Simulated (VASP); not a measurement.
Write the native input for VASP 6.6.1 that does the following.

- Task: single point
- Functional: r2SCAN
- Potentials or basis: VASP PAW PBE potentials, release 64 (Pb_d, Se)
- Cutoff: 520 eV
- k mesh: 8 × 8 × 8
- Occupations: gaussian, width 0.01 eV
- Spin: no spin polarisation
- Dipole correction: no
- Further INCAR settings: ALGO = Normal; EDIFF = 1e-07; NBANDS = 17

The system is PbSe.

```
CELL_PARAMETERS angstrom
0.04137 3.09919 3.09919
3.09919 0.04137 3.09919
3.09919 3.09919 0.04137
ATOMIC_POSITIONS crystal
Pb 0.00000 0.00000 0.00000
Se 0.50000 0.50000 0.50000
```

This cell differs from its parent crystal: epitaxial 111 strain -1.0%.

The input as run:

POSCAR

```
PbSe
1.0
    0.0413749616      3.0991901589      3.0991901589
    3.0991901589      0.0413749616      3.0991901589
    3.0991901589      3.0991901589      0.0413749616
Pb Se
1 1
Direct
    0.0000000000      0.0000000000      0.0000000000
    0.5000000000      0.5000000000      0.5000000000
```

INCAR.step1

```
SYSTEM = PbSe
  ALGO = Normal
  EDIFF = 1E-4
  ENCUT = 520
  GGA = PE
  ISMEAR = 0
  LASPH = .True.
  LCHARG = .False.
  LREAL = .False.
  LWAVE = .True.
  NBANDS = 17
  NELM = 60
  PREC = Accurate
  SIGMA = 0.01
```

INCAR.step2

```
SYSTEM = PbSe
  ALGO = Normal
  EDIFF = 1E-7
  ENCUT = 520
  ISIF = 2
  ISMEAR = 0
  ISTART = 1
  LASPH = .True.
  LCHARG = .False.
  LMIXTAU = .True.
  LREAL = .False.
  LWAVE = .False.
  METAGGA = R2SCAN
  NBANDS = 17
  NELM = 60
  PREC = Accurate
  SIGMA = 0.01
```

KPOINTS

```
k-points
0
Gamma
  8 8 8
  0 0 0
```

Potentials or basis: VASP PAW PBE potentials, release 64 (Pb_d, Se).

Run with:

```sh
$ cat potpaw_PBE.64/Pb_d/POTCAR potpaw_PBE.64/Se/POTCAR > POTCAR
$ cp INCAR.step1 INCAR
$ mpirun -np 1 vasp_std > vasp.out
$ cp INCAR.step2 INCAR
$ mpirun -np 1 vasp_std > vasp.out
```

It gave:

```
Pressure               : 0.5 GPa
Band gap on the k mesh : 0.51 eV (least direct gap 0.63 eV)
```

Caveat: the cell differs from its parent crystal (epitaxial 111 strain -1.0%); the PAW data sets were made with another functional, which shifts forces and pressure a little; spin-orbit coupling is left out, which moves the levels of the heavy elements.

It took 3.6 min on 1 thread of Intel(R) Xeon(R) Platinum 8488C (Sapphire Rapids), with other jobs on the host, peak memory 0.25 GiB.
